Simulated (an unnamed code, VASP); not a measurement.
## HgTe in VASP and in the unnamed code

```
CELL_PARAMETERS angstrom
0.00000 3.32021 3.12679
3.32021 0.00000 3.12679
3.32021 3.32021 0.00000
ATOMIC_POSITIONS crystal
Hg 0.00000 0.00000 0.00000
Te 0.75000 0.75000 0.75000
```

Change from the starting cell: strain +0.030 along x and y, -0.030 along z, atoms carried along.

Alike in both runs: task single point; functional r2SCAN; k mesh 14 × 14 × 14; occupations gaussian, width 0.15 eV; no spin polarisation.

|  | VASP | unnamed code |
| --- | --- | --- |
| version | VASP 6.6.1 | unnamed code |
| potentials or method | VASP PAW PBE potentials, release 64 (Hg, Te) | scalar-relativistic, plane waves, PAW |
| plane-wave cutoff (eV) | 520 | 500 |
| valence electrons in the cell | 18 | 36 |

```csv
,VASP,unnamed code,unnamed code less VASP
gap on the k mesh at the Fermi level (eV),none,none,-
pressure (GPa),1.3,1.2,-0.07
"traceless stress, the component that is largest in VASP (GPa)",0.51,0.51,-0.003
```

VASP's potentials were made for PBE, not for r2SCAN. A gap of «none» marks a metal or a gap that the smearing closes. VASP's potentials hold 18 valence electrons a cell and the unnamed code's 36, so a difference there can come from the potentials and not from the codes.

Spin-orbit coupling is off throughout.

Run times:

|  | VASP | unnamed code |
| --- | --- | --- |
| wall time | not given | 46 s |
| run on | 1 core | 1 thread |
| processor | Intel Xeon Platinum 8375C (Ice Lake) | Intel Xeon at 2.7 GHz |
| launch command | `mpirun -np 1 vasp_std > vasp.out` | `dft run input.yaml --threads 1 --pin off --max-ram 2560MiB --backend cpu --events-out ev --progress --plain --runs-dir out` |

Each run was timed once on a shared host, so it is rough. A run may also have computed things that aren't shown. The unnamed code was a development build.
